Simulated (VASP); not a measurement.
SrTiO3: single point with PBE+D3(BJ)

SrTiO3:

```
Sr Ti O
1.0
     3.91020    0.00000    0.00000
     0.00000    3.91020    0.00000
     0.00000    0.00000    3.91020
Sr Ti O
1 1 3
Direct
  0.00000 0.00000 0.00000
  0.50000 0.50000 0.50000
  0.50000 0.50000 0.00000
  0.50000 0.00000 0.50000
  0.00000 0.50000 0.50000
```

* Program: VASP 6.6.1
* Task: single point
* Functional: PBE
* Dispersion: D3(BJ)
* Potentials or basis: VASP PAW PBE potentials, release 64 (Sr_sv, Ti_sv, O)
* Cutoff: 600 eV
* k mesh: 8 × 8 × 8
* Occupations: gaussian, width 0.02 eV
* Spin: no spin polarisation
* Dipole correction: no
* Further INCAR settings: ALGO = Normal; EDIFF = 1e-06; NBANDS = 28

```yaml
Pressure: 0.4 GPa
Band_gap_on_the_k_mesh: 1.85 eV (least direct gap 2.21 eV)
Dispersion_energy_per_atom: -0.264 eV
```

Levels at points of the mesh, in eV from the valence-band top:
| k point | band 18 | band 19 | band 20 | band 21 | band 22 | band 23 |
| --- | --- | --- | --- | --- | --- | --- |
| (0.00, 0.00, 0.00) | -0.36 | -0.36 | -0.36 | 1.85 | 1.85 | 1.85 |
| (0.50, 0.00, 0.00) | -1.97 | -0.73 | -0.73 | 2.02 | 3.76 | 3.76 |
| (0.50, 0.50, 0.00) | -1.56 | -1.56 | -0.09 | 3.77 | 3.77 | 4.22 |
| (0.50, 0.50, 0.50) | 0.00 | 0.00 | 0.00 | 4.44 | 4.44 | 4.44 |

It took 67 s on 1 thread of Intel Xeon 8481C, with other jobs on the host, peak memory 0.23 GiB.

A k mesh can miss the band edges.
